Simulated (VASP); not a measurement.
Write the native input for VASP 6.6.1 that does the following.

```
Task                   : relaxation of cell and atoms
Functional             : r2SCAN
Potentials or basis    : VASP PAW PBE potentials, release 64 (Co_sv, O)
Cutoff                 : 660 eV
k mesh                 : 10 × 10 × 10
Occupations            : gaussian, width 0.02 eV
Spin                   : no spin polarisation
Hubbard terms          : Co d U = 3.32 eV
Dipole correction      : no
Further INCAR settings : ALGO = Normal; EDIFF = 1e-07; IBRION = 2; EDIFFG = -0.01; NSW = 80; ISIF = 3
```

CoO:

```xyz
2
Lattice="2.6314 0.0000 0.0000 0.0000 2.6314 0.0000 0.0000 0.0000 2.6314" Properties=species:S:1:pos:R:3 pbc="T T T"
Co    0.0000    0.0000    0.0000
O     1.3157    1.3157    1.3157
```

One way to write it, as run:

POSCAR

```
CoO
1.0
    2.6314420519      0.0000000000      0.0000000000
    0.0000000000      2.6314420519      0.0000000000
    0.0000000000      0.0000000000      2.6314420519
Co O
1 1
Direct
    0.0000000000      0.0000000000      0.0000000000
    0.5000000000      0.5000000000      0.5000000000
```

INCAR.step1

```
SYSTEM = CoO
  ALGO = Normal
  EDIFF = 1E-5
  EDIFFG = -0.005
  ENCUT = 660
  GGA = PE
  GGA_COMPAT = .False.
  IBRION = 2
  ISIF = 3
  ISMEAR = 0
  LASPH = .True.
  LCHARG = .False.
  LDAU = .True.
  LDAUJ = 0 0
  LDAUL = 2 -1
  LDAUTYPE = 2
  LDAUU = 3.32 0
  LMAXMIX = 4
  LREAL = .False.
  LWAVE = .True.
  NELM = 200
  NELMIN = 4
  NSW = 100
  PREC = Accurate
  SIGMA = 0.02
```

INCAR.step2

```
SYSTEM = CoO
  ALGO = Normal
  EDIFF = 1E-7
  EDIFFG = -0.01
  ENCUT = 660
  GGA_COMPAT = .False.
  IBRION = 2
  ISIF = 3
  ISMEAR = 0
  ISTART = 1
  LASPH = .True.
  LCHARG = .False.
  LDAU = .True.
  LDAUJ = 0 0
  LDAUL = 2 -1
  LDAUPRINT = 1
  LDAUTYPE = 2
  LDAUU = 3.32 0
  LMAXMIX = 4
  LMIXTAU = .True.
  LREAL = .False.
  LWAVE = .False.
  METAGGA = R2SCAN
  NELM = 200
  NELMIN = 4
  NSW = 80
  PREC = Accurate
  SIGMA = 0.02
```

KPOINTS

```
k-points
0
Gamma
  10 10 10
  0 0 0
```

Potentials or basis: VASP PAW PBE potentials, release 64 (Co_sv, O).

Run with:

```bash
$ cat potpaw_PBE.64/Co_sv/POTCAR potpaw_PBE.64/O/POTCAR > POTCAR
$ cp INCAR.step1 INCAR
$ mpirun -np 1 vasp_std > vasp.out
$ cp INCAR.step2 INCAR
$ mpirun -np 1 vasp_std > vasp.out
```

It gave:

```json
{
 "Relaxed volume": "8.07 Å³/atom",
 "Relaxed cell": "a = 2.527 Å, b = 2.527 Å, c = 2.527 Å, α = 90.00°, β = 90.00°, γ = 90.00°",
 "Space group after relaxing (to 0.1 Å)": "Pm-3m (No. 221)",
 "Energy gained by relaxing": "86.4 meV/atom",
 "Ionic steps": "6",
 "Pressure after relaxing": "0.1 GPa",
 "Band gap on the k mesh": "zero (an odd number of electrons rules out a gap without spin polarisation)"
}
```

Caveat: the PAW data sets were made with another functional, which shifts forces and pressure a little; an odd number of electrons without spin polarisation forces a metal; a magnetic or distorted state may lie lower; the run has no spin polarisation; U without spin polarisation on a metal has little footing.

Wall time 2.6 min on 1 thread of Intel(R) Xeon(R) 6975P-C (Granite Rapids), with other jobs on the host, peak memory 0.16 GiB.
